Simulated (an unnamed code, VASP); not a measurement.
**One calculation of AlN, two programs**

```
Al N
1.0
     3.01767    0.00000    0.00000
    -1.50884    2.61338    0.00000
     0.00000    0.00000    4.97800
Al N
2 2
Direct
  0.33333 0.66667 0.00000
  0.66667 0.33333 0.50000
  0.33333 0.66667 0.38500
  0.66667 0.33333 0.88500
```

Change from the starting cell: equal xx and yy strain of -3 %.

Alike in both runs: task single point; functional PBEsol; k mesh 11 × 11 × 6; occupations fermi-dirac, width 0.02 eV; no spin polarisation.

|  | VASP | unnamed code |
| --- | --- | --- |
| version | VASP 6.6.1 | unnamed code |
| potentials or method | VASP PAW PBE potentials, release 64 (Al, N), cutoff 600 eV | all-electron LAPW, scalar-relativistic |

|  | VASP | unnamed code | unnamed code less VASP |
| --- | --- | --- | --- |
| gap on the k mesh at the Fermi level (eV) | 4.71 | 4.70 | -0.009 |
| pressure (GPa) | 15.3 | 15.2 | -0.12 |
| traceless stress, the component that is largest in VASP (GPa) | -11.82 | -11.63 | +0.190 |
| rms of the force components (eV/Å) | 0.349 | 0.344 | -0.0049 |

VASP's potentials were made for PBE, not for PBEsol. Atom by atom the forces differ by 0.005 eV/Å (rms over components). The unnamed code ran all-electron here, and VASP with PAW potentials.

Cost of the runs:

|  | VASP | unnamed code |
| --- | --- | --- |
| wall time | not given | 37 s |
| run on | 1 core | 1 thread |
| processor | Intel Xeon 8259CL | Arm Neoverse V2 |
| launch command | `mpirun -np 1 vasp_std > vasp.out` | `dft run input.yaml --threads 1 --pin off --max-ram 6144MiB --backend cpu --events-out ev --progress --plain --runs-dir out` |

Each run was timed once on a host shared with other jobs, which can slow it. A time includes anything else that the run computed. The unnamed code was a development build. These times show the scale of the cost.
